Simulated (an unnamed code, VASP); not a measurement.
# One calculation of AlCu3, two programs

File INCAR:

```
SYSTEM = AlCu3
ALGO     = Normal         ! electronic algorithm
EDIFF    = 1E-6           ! SCF threshold, eV
ENCUT    = 520            ! plane-wave cutoff, eV
GGA      = CA             ! functional
ISIF     = 2              ! what is computed and relaxed
ISMEAR   = 0              ! smearing method
LASPH    = .True.         ! aspherical terms in the spheres
LCHARG   = .False.        ! write CHGCAR
LREAL    = .False.        ! projectors in reciprocal space
LWAVE    = .False.        ! write WAVECAR
NBANDS   = 26             ! bands
NELM     = 100            ! most SCF steps
PREC     = Accurate       ! precision mode
SIGMA    = 0.15           ! smearing width, eV
```

The input KPOINTS:

```
k-points
0
Gamma
  14 14 14
  0 0 0
```

Contents of POSCAR:

```
AlCu3
1.0
    0.0000000000      2.7713055834      2.7713055834
    2.7713055834      0.0000000000      2.7713055834
    2.7713055834      2.7713055834      0.0000000000
Al Cu
1 3
Direct
    0.0000000000      0.0000000000      0.0000000000
    0.5000000000      0.5000000000      0.5000000000
    0.2500000000      0.2500000000      0.2500000000
    0.7500000000      0.7500000000      0.7500000000
```

Input for the unnamed code:

```yaml
crystal:
  lattice:
    - [0.0, 2.7713055834, 2.7713055834]
    - [2.7713055834, 0.0, 2.7713055834]
    - [2.7713055834, 2.7713055834, 0.0]
  atoms:
    - { symbol: Al, position: [0.0, 0.0, 0.0] }
    - { symbol: Cu, position: [0.5, 0.5, 0.5] }
    - { symbol: Cu, position: [0.25, 0.25, 0.25] }
    - { symbol: Cu, position: [0.75, 0.75, 0.75] }
basis:
  ecutwfc: 520.0
kpoints:
  mp_grid: { grid: [14, 14, 14] }
hamiltonian:
  xc: lda
  pseudopotentials: { kind: paw, paw: { folder: soft_1 } }
scf:
  occupations: { method: gaussian, width: 0.15 }
output:
  forces: true
  stress: true
  eigenvalues: true
```

Alike in both runs: task single point; functional LDA; k mesh 14 × 14 × 14; occupations gaussian, width 0.15 eV; no spin polarisation.

|  | VASP | unnamed code |
| --- | --- | --- |
| version | VASP 6.6.1 | unnamed code |
| potentials or method | VASP PAW LDA potentials, release 64 (Al, Cu) | scalar-relativistic, plane waves, PAW |
| plane-wave cutoff (eV) | 520 | 520 |
| valence electrons in the cell | 36 | 60 |

|  | VASP | unnamed code | unnamed code less VASP |
| --- | --- | --- | --- |
| gap on the k mesh at the Fermi level (eV) | none | none | - |
| pressure (GPa) | 17.8 | 16.9 | -0.84 |

The unnamed code warns that its potentials were made for another functional, while VASP's fit it. LDA's correlation is that of Perdew and Zunger in VASP and of Perdew and Wang (1992) in the unnamed code. A gap of «none» marks a metal or a gap that the smearing closes. VASP's potentials hold 36 valence electrons a cell and the unnamed code's 60, so a difference there can come from the potentials and not from the codes.

Cost of the runs:

- unnamed code: 13 s of wall time on 2 threads of an Arm Neoverse N1, started by `dft run input.yaml --threads 2 --pin off --max-ram 4096MiB --backend cpu --events-out ev --progress --plain --runs-dir out`.

Each run was timed once on a host shared with other jobs, which can slow it. A run may also have computed things that aren't shown. The unnamed code was a development build.
